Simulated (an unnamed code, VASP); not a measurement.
**ZnO: VASP beside the unnamed code**

```
CELL_PARAMETERS angstrom
2.68821 0.00000 0.00000
0.00000 2.68821 0.00000
0.00000 0.00000 2.68821
ATOMIC_POSITIONS crystal
Zn 0.00000 0.00000 0.00000
O 0.50000 0.50000 0.50000
```

Alike in both runs: task relaxation of cell and atoms; functional PBE0; k mesh 5 × 5 × 5; occupations fermi-dirac, width 0.05 eV; no spin polarisation.

|  | VASP | unnamed code |
| --- | --- | --- |
| version | VASP 6.6.1 | unnamed code |
| potentials or method | VASP PAW PBE potentials, release 64 (Zn, O) | unnamed-code PAW |
| plane-wave cutoff (eV) | 800 | 420 |
| valence electrons in the cell | 18 | 18 |

```tsv
	VASP	unnamed code	unnamed code less VASP
gap on the k mesh at the Fermi level, each at its own relaxed structure (eV)	1.66	1.68	+0.028
relaxed volume (Å³/atom)	9.31	9.26	-0.051
relaxed length of the cell vector where the two differ most in proportion (Å)	2.650	2.645	-0.0049
```

The k mesh is coarse, so the values compare programs but aren't converged. Noted on the unnamed code's run: odd divisions of the mesh miss points on the zone boundary, where band edges often lie, so the gap on the mesh can be too wide; the plane-wave basis is chosen anew once the cell has moved, so the energies of steps on either side of that aren't comparable.

How long it took:

- unnamed code: 42 s of wall time on 1 NVIDIA H100 GPU, with 2 threads of an AMD EPYC 7R13 (Zen 3).

Each time is that of a single run on a host shared with other jobs, which can slow it. The unnamed code's time covers its whole relaxation, of 7 steps. The unnamed code was a development build.
